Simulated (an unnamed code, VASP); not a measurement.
# Two plane-wave programs on BiTe3O

The input INCAR:

```
PREC = Accurate
ENCUT = 600
EDIFF = 1E-7
ISMEAR = 0
SIGMA = 0.1
LREAL = F
LASPH = T
NELM = 100
ALGO = Normal
ISIF = 3
LWAVE = F
LCHARG = F
GGA = PE
IBRION = 2
NSW = 90
EDIFFG = -0.04
```

File KPOINTS:

```
regular mesh
0
Gamma
  4 4 4
```

File POSCAR:

```
BiTe3O
1.0
    4.9137168500      0.0000000000      0.0000000000
    0.0000000000      4.9137168500      0.0000000000
    0.0000000000      0.0000000000      6.8152374600
Bi Te O
1 3 1
Direct
    0.5000000000      0.5000000000      0.5178132800
    0.0000000000      0.0000000000      0.3670943600
    0.5000000000      0.0000000000      0.7345255800
    0.0000000000      0.5000000000      0.7345255800
    0.0000000000      0.0000000000      0.9260337800
```

Input for the unnamed code:

```yaml
crystal:
  lattice:
    - [4.91371685, 0.0, 0.0]
    - [0.0, 4.91371685, 0.0]
    - [0.0, 0.0, 6.81523746]
  atoms:
    - { symbol: Bi, position: [0.5, 0.5, 0.51781328] }
    - { symbol: Te, position: [0.0, 0.0, 0.36709436] }
    - { symbol: Te, position: [0.5, 0.0, 0.73452558] }
    - { symbol: Te, position: [0.0, 0.5, 0.73452558] }
    - { symbol: O, position: [0.0, 0.0, 0.92603378] }
basis:
  ecutwfc: 420
kpoints:
  mp_grid: { grid: [4, 4, 4] }
hamiltonian:
  xc: pbe
scf:
  occupations: { method: gaussian, width: 0.1 }
  lower_state_search: "off"
output:
  forces: true
  stress: true
  eigenvalues: true
relax:
  adjacent_minimum: "off"
  f_tol: 0.04
  max_steps: 70
  cell: { stress_tol: 0.4 }
```

Alike in both runs: task relaxation of cell and atoms; functional PBE; k mesh 4 × 4 × 4; occupations gaussian, width 0.1 eV; no spin polarisation.

```csv
,VASP,unnamed code
version,VASP 6.6.1,unnamed code
potentials or method,"VASP PAW PBE potentials, release 64 (Bi_d, Te, O), cutoff 600 eV","scalar-relativistic, plane waves, PAW"
valence electrons in the cell,39,69
```

The unnamed code gave:

* gap on the k mesh at the Fermi level, each at its own relaxed structure (eV): none
* relaxed volume (Å³/atom): 28.43
* relaxed cell length with the largest relative difference (Å): 7.147

**Question.** What did VASP give for the same quantities?

**Answer.** gap on the k mesh at the Fermi level, each at its own relaxed structure (eV): none; relaxed volume (Å³/atom): 26.79; relaxed cell length with the largest relative difference (Å): 5.316.

A gap of «none» marks a metal or a gap that the smearing closes. One of these differences is far larger than is usual between the two programs; its cause wasn't traced. VASP's potentials hold 39 valence electrons a cell and the unnamed code's 69, so a difference there can come from the potentials and not from the codes.

Neither program's run includes spin-orbit coupling. Noted on VASP's run: the volume moved by over 15 %.

Time and hardware:

- unnamed code: 136 s of wall time on 1 thread of an Arm Neoverse V2, started by `dft run input.yaml --threads 1 --pin off --max-ram 2560MiB --backend cpu --events-out ev --progress --plain --runs-dir out`.

Each run was timed once on a host shared with other jobs, which can slow it. The unnamed code's time covers its whole relaxation, of 12 steps. The unnamed code was a development build.
